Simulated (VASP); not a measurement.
Runs of VASP 6.6.1 on GaAs (scan). The structure is that of space group F-43m (No. 216), or close to it. The cells are those of the table. 

```csv
cell,smearing,gap on the mesh (eV),pressure (GPa)
"a = 4.004 Å, angles 59.1°, 2 atoms",gaussian 0.02 eV,1.05,2.0
"a = 4.004 Å, angles 59.0°, 2 atoms",gaussian 0.02 eV,1.05,1.9
"a = 4.011 Å, angles 58.9°, 2 atoms",gaussian 0.02 eV,(a),1.7
"a = 4.004 Å, angles 59.0°, 2 atoms",gaussian 0.01 eV,1.05,1.9
```

Alike in all rows: task single point; level r2SCAN; potentials or basis VASP PAW PBE potentials, release 64 (Ga_d, As); no spin polarisation; k mesh 9 × 9 × 9; cutoff (eV) 550.

**Question.** Estimate the missing entries.

**Answer.** (a) 1.02.

Caveats: the PAW data sets were made with another functional, which shifts forces and pressure a little.

A k mesh can miss the band edges, and the runs leave out spin-orbit coupling on As, Ga.

Run times: 4 timed runs behind this (r2SCAN single point; inputs of 2 atoms) took 5.6 to 6.9 min of wall time each, on one MPI rank of AMD EPYC 7R13. Launch command: `mpirun -np 1 vasp_std > vasp.out`. The hosts were shared with other jobs.
